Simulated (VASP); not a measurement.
# HfZr2Se4 (P6/mmm) in VASP: single point with PBE

Aim: the single point of HfZr2Se4 with PBE.

All numbers are computed with VASP 6.6.1; they aren't measurements. Logs are shortened: lines on timing, memory, paths and dates and some standing lists are left out, and cuts for length are marked.

## 1. The cell of the first run

It takes space group P6/mmm (No. 191, hexagonal). The conventional cell has a = 4.735 Å, b = 4.735 Å, c = 8.711 Å, α = 90.00°, β = 90.00°, γ = 120.00°. Zr (site symmetry 6mm) has 1 Hf at 2.79 Å and 6 Se at 2.90 Å and 1 Zr at 3.13 Å within 3.7 Å. Within 3.7 Å of Hf (site symmetry 6/mmm) lie 2 Zr at 2.79 Å and 12 Se at 3.28 Å. Se (site symmetry 3m) has 4 Se at 2.73 to 3.63 Å and 3 Zr at 2.90 Å and 3 Hf at 3.28 Å within 3.7 Å.

The cell was generated, and may not be a known phase.

## 2. Single point, PBE

Input file INCAR:

```
SYSTEM = HfZr2Se4
PREC = Accurate
ENCUT = 500
EDIFF = 1E-6
ISMEAR = 0
SIGMA = 0.15
LREAL = .False.
LASPH = .True.
NELM = 120
ALGO = Normal
ISIF = 2
LWAVE = .False.
LCHARG = .True.
GGA = PE
LELF = .True.
LVHAR = .True.
NBANDS = 38
GGA_COMPAT = .False.
```

Input file KPOINTS:

```
Automatic mesh
0
Gamma
  3 3 2
  0 0 0
```

Input file POSCAR:

```
HfZr2Se4
1.0
    4.7354276972      0.0000000000      0.0000000000
   -2.3677138486      4.1010006835      0.0000000000
    0.0000000000      0.0000000000      8.7109004214
Zr Hf Se
2 1 4
Direct
    0.0000000000      0.0000000000      0.1796345475
    0.0000000000      0.0000000000      0.8203654525
    0.0000000000      0.0000000000      0.5000000000
    0.3333333333      0.6666666667      0.2914835888
    0.3333333333      0.6666666667      0.7085164112
    0.6666666667      0.3333333333      0.7085164112
    0.6666666667      0.3333333333      0.2914835888
```

Potentials or basis: VASP PAW PBE potentials, release 64 (Zr_sv, Hf_pv, Se).

Launch:

```console
> cat potpaw_PBE.64/Zr_sv/POTCAR potpaw_PBE.64/Hf_pv/POTCAR potpaw_PBE.64/Se/POTCAR > POTCAR
> mpirun -np 1 vasp_std > vasp.out
```

OUTCAR:

```text
SYSTEM = HfZr2Se4
   PREC = Accurate
   ENCUT = 500
   EDIFF = 1E-6
   ISMEAR = 0
   LREAL = .False.
   LASPH = .True.
   NELM = 120
   ISIF = 2
   GGA = PE

 ion  position               nearest neighbor table
   1  0.000  0.000  0.180-   3 2.79   4 2.90   7 2.90   4 2.90   7 2.90   7 2.90   4 2.90   2 3.13

   2  0.000  0.000  0.820-   3 2.79   5 2.90   6 2.90   5 2.90   6 2.90   6 2.90   5 2.90   1 3.13

   3  0.000  0.000  0.500-   1 2.79   2 2.79   4 3.28   5 3.28   6 3.28   7 3.28   4 3.28   5 3.28
                             6 3.28   7 3.28   6 3.28   7 3.28   4 3.28   5 3.28
   4  0.333  0.667  0.291-   7 2.73   7 2.73   7 2.73   1 2.90   1 2.90   1 2.90   3 3.28   3 3.28
                             3 3.28
   5  0.333  0.667  0.709-   6 2.73   6 2.73   6 2.73   2 2.90   2 2.90   2 2.90   3 3.28   3 3.28
                             3 3.28
   6  0.667  0.333  0.709-   5 2.73   5 2.73   5 2.73   2 2.90   2 2.90   2 2.90   3 3.28   3 3.28
                             3 3.28
   7  0.667  0.333  0.291-   4 2.73   4 2.73   4 2.73   1 2.90   1 2.90   1 2.90   3 3.28   3 3.28
                             3 3.28

  LATTYP: Found a hexagonal cell.
 ALAT       =     4.7354276972
 C/A-ratio  =     1.8395171415

  Lattice vectors:

 A1 = (   4.7354276972,   0.0000000000,   0.0000000000)
 A2 = (  -2.3677138486,   4.1010006835,   0.0000000000)
 A3 = (   0.0000000000,   0.0000000000,   8.7109004214)

Analysis of symmetry for initial positions (statically):
=====================================================================
 Subroutine PRICEL returns:
 Original cell was already a primitive cell.

 Routine SETGRP: Setting up the symmetry group for a
 hexagonal supercell.

 Subroutine GETGRP returns: Found 24 space group operations
 (whereof 24 operations were pure point group operations)
 out of a pool of 24 trial point group operations.

The static configuration has the point symmetry D_6h.

Analysis of symmetry for dynamics (positions and initial velocities):
=====================================================================
 Subroutine PRICEL returns:
 Original cell was already a primitive cell.

 Routine SETGRP: Setting up the symmetry group for a
 hexagonal supercell.

 Subroutine GETGRP returns: Found 24 space group operations
 (whereof 24 operations were pure point group operations)
 out of a pool of 24 trial point group operations.

The dynamic configuration has the point symmetry D_6h.

 Subroutine INISYM returns: Found 24 space group operations
 (whereof 24 operations are pure point group operations),
 and found     1 'primitive' translations

[... 92 lines left out ...]
   ISYM   =      2    0-nonsym 1-usesym 2-fastsym
   POTIM  = 0.5000    time-step for ionic-motion
   TEBEG  =    0.0;   TEEND  =   0.0 temperature during run
   PSTRESS=    0.0 pullay stress
   NELECT =      58.0000    total number of electrons
   NUPDOWN=      -1.0000    fix difference up-down
   EMIN   =  10.00;   EMAX   =-10.00  energy-range for DOS
   EFERMI =   0.00;   METHOD = LEGACY
   ISMEAR =     0;   SIGMA  =   0.15  broadening in eV -4-tet -1-fermi 0-gaus
   EFERMI_NEDOS =   21; number of points for ismear=-14 and -15
   IALGO  =     38    algorithm
   IMIX   =      4    mixing-type and parameters
     AMIX     =   0.40;   BMIX     =  1.00
     AMIX_MAG =   1.60;   BMIX_MAG =  1.00
  volume/ion in A,a.u.               =      24.17       163.08
  Fermi-wavevector in a.u.,A,eV,Ry     =   1.145812  2.165271 17.862895  1.312886
  Thomas-Fermi vector in A             =   2.282499
   LORBIT       =      0    0 simple, 1 ext, 2 COOP (PROOUT), +10 PAW based schemes
   GGA     = PE    functional components
   LHFCALC =     F    Hartree Fock is set to
   AEXX    =    0.0000 exact exchange contribution
   IVDW    =     0    specifies the selected vdW correction
   LEPSILON=     F    determine dielectric tensor
   LRPA    =     F    only Hartree local field effects (RPA)
 non-spin polarized calculation
 Gauss-broadening in eV      SIGMA  =   0.15
  energy-cutoff  :      500.00
  volume of cell :      169.17
 maximum number of plane-waves:      4328
 NGX is ok and might be reduce to    36

 number of electron      57.9999996 magnetization

 Free energy of the ion-electron system (eV)
  ---------------------------------------------------
  ext. energy  EPLUGINS =         0.00000000
  ---------------------------------------------------
  free energy    TOTEN  =       -42.17834558 eV

  energy without entropy =      -42.11102933  energy(sigma->0) =      -42.14468746

 E-fermi :   6.0954     XC(G=0):  -9.9963

 val. band max:        6.0474219917   @ k =   0.3333   0.3333   0.0000
 cond. band min:       6.1108290630   @ k =   0.3333   0.0000   0.5000
 fundamental gap:      0.0634070713
 Fermi energy:         6.0954203856

 k-point     1 :       0.0000    0.0000    0.0000
  band No.  band energies     occupation
      1     -43.4371      2.00000
      2     -43.4084      2.00000
      3     -26.3481      2.00000
      4     -26.3481      2.00000
      5     -26.0672      2.00000
      6     -21.5593      2.00000
[... 235 lines left out ...]
     37       7.8394      0.00000
     38       7.9401      0.00000

------------------------ aborting loop because EDIFF is reached ----------------------------------------

  FORCE on cell =-STRESS in cart. coord.  units (eV):
  Direction    XX          YY          ZZ          XY          YZ          ZX
  --------------------------------------------------------------------------------------
  -------------------------------------------------------------------------------------
  Total       -0.1855405     -0.1855405     -0.1940003     -0.0000000      0.0000000      0.0000000
  in kB       -1.7572650     -1.7572650     -1.8373880     -0.0000000      0.0000000      0.0000000
  external PRESSURE =      -1.7839727 kB  Pullay stress =       0.0000000 kB

 VOLUME and BASIS-vectors are now :
 -----------------------------------------------------------------------------
  energy-cutoff  :      500.00
  volume of cell :      169.17
      direct lattice vectors                 reciprocal lattice vectors
     4.735427697  0.000000000  0.000000000     0.211174167  0.121921462  0.000000000
    -2.367713849  4.101000683  0.000000000     0.000000000  0.243842924  0.000000000
     0.000000000  0.000000000  8.710900421     0.000000000  0.000000000  0.114798695

 POSITION                                       TOTAL-FORCE (eV/Angst)
 -----------------------------------------------------------------------------------
      0.00000      0.00000      1.56478         0.000000      0.000000     -0.037462
      0.00000      0.00000      7.14612        -0.000000     -0.000000      0.037462
      0.00000      0.00000      4.35545        -0.000000     -0.000000      0.000000
     -0.00000      2.73400      2.53908         0.000000     -0.000000      0.013298
     -0.00000      2.73400      6.17182        -0.000000     -0.000000     -0.013298
      2.36771      1.36700      6.17182        -0.000000     -0.000000     -0.013298
      2.36771      1.36700      2.53908         0.000000      0.000000      0.013298
 -----------------------------------------------------------------------------------
    total drift:                               -0.000000      0.000000     -0.000000

  FREE ENERGIE OF THE ION-ELECTRON SYSTEM (eV)
  ---------------------------------------------------
  free  energy   TOTEN  =       -42.1783455848 eV

  energy  without entropy=      -42.1110293288  energy(sigma->0) =      -42.14468746
```

stdout:

```text
POSCAR found type information on POSCAR ZrHfSe
 POSCAR found :  3 types and       7 ions
 scaLAPACK will be used
 LDA part: xc-table for (Slater+PW92), standard interpolation
 POSCAR, INCAR and KPOINTS ok, starting setup
 FFT: planning ... GRIDC
 FFT: planning ... GRID_SOFT
 FFT: planning ... GRID
 WAVECAR not read
 entering main loop
```

Wall time 67 s (1 thread of Intel Xeon 8481C, shared host); peak memory 0.28 GiB.

Results:

```
Free energy            : -42.1783 eV
Pressure               : -0.2 GPa
Largest force          : 0.037 eV/Å
Band gap on the k mesh : zero (bands 29 and 30 overlap by 0.28 eV)
```

Forces on the atoms (eV/Å):
```
Zr   0.000  0.000 -0.037
Zr   0.000  0.000  0.037
Hf   0.000  0.000  0.000
Se   0.000  0.000  0.013
Se   0.000  0.000 -0.013
Se   0.000  0.000 -0.013
Se   0.000  0.000  0.013
```

Levels at points of the mesh, in eV from the Fermi level:
```csv
k point,band 25,band 26,band 27,band 28,band 29,band 30,band 31,band 32,band 33,band 34
"(0.00, 0.00, 0.00)",-2.74,-2.54,-1.75,-0.47,-0.38,-0.10,-0.10,1.27,1.27,2.24
"(0.00, 0.00, 0.50)",-2.66,-1.64,-1.40,-1.28,-0.55,0.04,0.04,1.32,1.32,1.32
```

Caveat: the k points lie up to 0.51 Å⁻¹ apart; spin-orbit coupling is left out, which moves the levels of the heavy elements.

The gap in the log of VASP goes by the Fermi energy; the results here count the filled bands.